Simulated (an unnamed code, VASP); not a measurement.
Two plane-wave programs on Ga2HN2

```xyz
10
Lattice="6.4131 0.0000 0.0000 -3.2066 5.5539 0.0000 0.0000 0.0000 18.0000" Properties=species:S:1:pos:R:3 pbc="T T T"
Ga    0.0000    1.8513    4.0000
Ga   -1.6033    4.6283    4.0000
Ga    3.2066    1.8513    4.0000
Ga    1.6033    4.6283    4.0000
N     1.6033    0.9257    4.0000
N     0.0000    3.7026    4.0000
N     4.8099    0.9257    4.0000
N     3.2066    3.7026    4.0000
H     2.5924    4.4902    6.6000
H     2.2174    3.8407    6.6000
```

Alike in both runs: task single point; functional PBE; dispersion D3(BJ); k mesh 6 × 6 × 1; occupations gaussian, width 0.05 eV; no spin polarisation.

|  | VASP | unnamed code |
| --- | --- | --- |
| version | VASP 6.6.1 | unnamed code |
| potentials or method | VASP PAW PBE potentials, release 64 (Ga_d, N, H) | scalar-relativistic, plane waves, PAW |
| plane-wave cutoff (eV) | 520 | 420 |
| valence electrons in the cell | 74 | 74 |

|  | VASP | unnamed code | unnamed code less VASP |
| --- | --- | --- | --- |
| gap on the k mesh at the Fermi level (eV) | 2.29 | 2.29 | 0.000 |
| least direct gap on the mesh (eV) | 2.57 | 2.57 | -0.001 |
| rms of the force components (eV/Å) | 0.072 | 0.072 | +0.0002 |

Atom by atom the forces differ by 0.007 eV/Å (rms over components). The unnamed code's warnings: xc potential rough in thin density.

Time and hardware:

- unnamed code: 23 s of wall time on 1 thread of an Intel Xeon 6975P-C (Granite Rapids), started by `dft run input.yaml --threads 1 --pin off --max-ram 3072MiB --backend cpu --events-out ev --progress --plain --runs-dir out`.

Each run was timed once on a shared host, so it is rough. A run may also have computed things that aren't shown. The unnamed code was a development build.
